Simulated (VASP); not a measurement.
Input of a VASP 6.6.1 run:

Contents of POSCAR:

```
NbBr3
1.0
    5.1710013081      0.0000000000      0.0000000000
    0.0000000000      5.1710013081      0.0000000000
    0.0000000000      0.0000000000      5.1710013081
Nb Br
1 3
Direct
    0.0000000000      0.0000000000      0.0000000000
    0.5000000000      0.0000000000      0.0000000000
    0.0000000000      0.5000000000      0.0000000000
    0.0000000000      0.0000000000      0.5000000000
```

The input INCAR.step1:

```
PREC = Accurate ; ENCUT = 550
ISMEAR = -1 ; SIGMA = 0.08
LREAL = F ; LASPH = T
NELM = 120 ; NBANDS = 25
GGA = PE ; ALGO = Normal
EDIFF = 1E-5 ; LWAVE = T
LCHARG = F ; GGA_COMPAT = F
```

INCAR.step2

```
PREC = Accurate ; ENCUT = 550
EDIFF = 1E-6 ; ISMEAR = -1
SIGMA = 0.08 ; LREAL = F
LASPH = T ; NELM = 120
ALGO = Normal ; ISIF = 2
LWAVE = F ; LCHARG = F
METAGGA = R2SCAN ; LMIXTAU = T
NBANDS = 25 ; ISTART = 1
GGA_COMPAT = F
```

File KPOINTS:

```
regular mesh
0
Gamma
  7 7 7
```

Potentials or basis: VASP PAW PBE potentials, release 64 (Nb_sv, Br).

Command:

```sh
$ cat potpaw_PBE.64/Nb_sv/POTCAR potpaw_PBE.64/Br/POTCAR > POTCAR
$ cp INCAR.step1 INCAR
$ mpirun -np 1 vasp_std > vasp.out
$ cp INCAR.step2 INCAR
$ mpirun -np 1 vasp_std > vasp.out
```

**Question.** Predict the band gap on the k mesh.

**Answer.** Zero (bands 17 and 18 overlap by 2.01 eV).

**Question.** What does it give for the pressure?

**Answer.** -0.1 GPa.

Caveat: the PAW data sets were made with another functional, which shifts forces and pressure a little.

Timing: the r2SCAN single point behind this (4 atoms in its input) took 3.7 min of wall time on one MPI rank of Intel Xeon Platinum 8259CL (Skylake/Cascade Lake). The host was shared, so the time is rough.
